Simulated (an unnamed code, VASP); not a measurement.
PbO: VASP beside the unnamed code

```xyz
4
Lattice="4.3647 0.0000 0.0000 -2.1824 3.7800 0.0000 0.0000 0.0000 5.8472" Properties=species:S:1:pos:R:3 pbc="T T T"
Pb    0.0000    2.5200   -0.0566
Pb    2.1824    1.2600    2.8670
O     0.0000    2.5200    2.2493
O     2.1824    1.2600    5.1729
```

Change from the starting cell: hydrostatic strain +4.0%.

Alike in both runs: task single point; functional r2SCAN; k mesh 12 × 12 × 4; no spin polarisation.

|  | VASP | unnamed code |
| --- | --- | --- |
| version | VASP 6.6.1 | unnamed code |
| potentials or method | VASP PAW PBE potentials, release 64 (Pb_d, O) | plane waves, PAW |
| plane-wave cutoff (eV) | 520 | 500 |
| occupations | gaussian, width 0.01 eV | fixed |
| valence electrons in the cell | 40 | 40 |

|  | VASP | unnamed code | unnamed code less VASP |
| --- | --- | --- | --- |
| gap on the k mesh at the Fermi level (eV) | 2.27 | 2.28 | +0.002 |
| pressure (GPa) | -5.4 | -5.6 | -0.16 |
| traceless stress, the component that is largest in VASP (GPa) | 0.77 | 0.58 | -0.188 |
| rms of the force components (eV/Å) | 0.027 | 0.000 | -0.0267 |

VASP's potentials were made for PBE, not for r2SCAN. Atom by atom the forces differ by 0.027 eV/Å (rms over components).

Spin-orbit coupling is off throughout.

Cost of the runs:

|  | VASP | unnamed code |
| --- | --- | --- |
| wall time | not given | 29 s |
| run on | 1 core | 2 threads |
| processor | virtual AMD Turin | not recorded |
| launch command | `mpirun -np 1 vasp_std > vasp.out` | `dft run input.yaml --threads 2 --pin off --max-ram 2211MiB --backend cpu --events-out ev --progress --plain --runs-dir out` |

Each time is that of a single run on a shared host, so it is rough. A time includes anything else that the run computed. The unnamed code was a development build.
